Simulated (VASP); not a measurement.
Here is a VASP 6.6.1 calculation.

The input POSCAR:

```
GaP
1.0
    3.9933436476      0.0000000000      0.0000000000
   -1.9966718238      3.4583370449      0.0000000000
    0.0000000000      0.0000000000      5.9289527048
Ga P
2 2
Direct
    0.3333333333      0.6666666667      0.2500000000
    0.6666666667      0.3333333333      0.7500000000
    0.6666666667      0.3333333333      0.2500000000
    0.3333333333      0.6666666667      0.7500000000
```

Contents of INCAR.step1:

```
PREC = Accurate ; ENCUT = 460
EDIFF = 1E-5 ; ISMEAR = -1
SIGMA = 0.02 ; LREAL = False
LASPH = True ; NELM = 120
ALGO = Normal ; ISIF = 2
LWAVE = True ; LCHARG = False
GGA = PE ; NBANDS = 26
GGA_COMPAT = False ; KPAR = 8
```

INCAR.step2

```
PREC = Accurate ; ENCUT = 460
EDIFF = 1E-6 ; ISMEAR = -1
SIGMA = 0.02 ; LREAL = False
LASPH = True ; NELM = 120
ALGO = Normal ; ISIF = 2
LWAVE = False ; LCHARG = False
GGA = PE ; LHFCALC = True
HFSCREEN = 0.2079 ; PRECFOCK = Normal
ISTART = 1 ; NBANDS = 26
GGA_COMPAT = False ; KPAR = 8
```

The input KPOINTS:

```
Automatic mesh
0
Gamma
  6 6 2
```

Potentials or basis: VASP PAW PBE potentials, release 64 (Ga_d, P).

Command:

```console
$ cat potpaw_PBE.64/Ga_d/POTCAR potpaw_PBE.64/P/POTCAR > POTCAR
$ cp INCAR.step1 INCAR
$ mpirun -np 8 vasp_std > vasp.out
$ cp INCAR.step2 INCAR
$ mpirun -np 8 vasp_std > vasp.out
```

(1) What does it give for the pressure?

(2) Predict the band gap on the k mesh.

Answers

(1) 0.1 GPa.

(2) 0.08 eV (least direct gap 0.55 eV).

Caveat: the k points lie up to 0.53 Å⁻¹ apart; the PAW data sets were made with another functional, which shifts forces and pressure a little.

Time and hardware: the HSE06 single point behind this (4 atoms in its input) took 20 min of wall time on 8 MPI ranks of Intel Xeon Platinum 8375C (Ice Lake). The host was shared, so the time is rough.
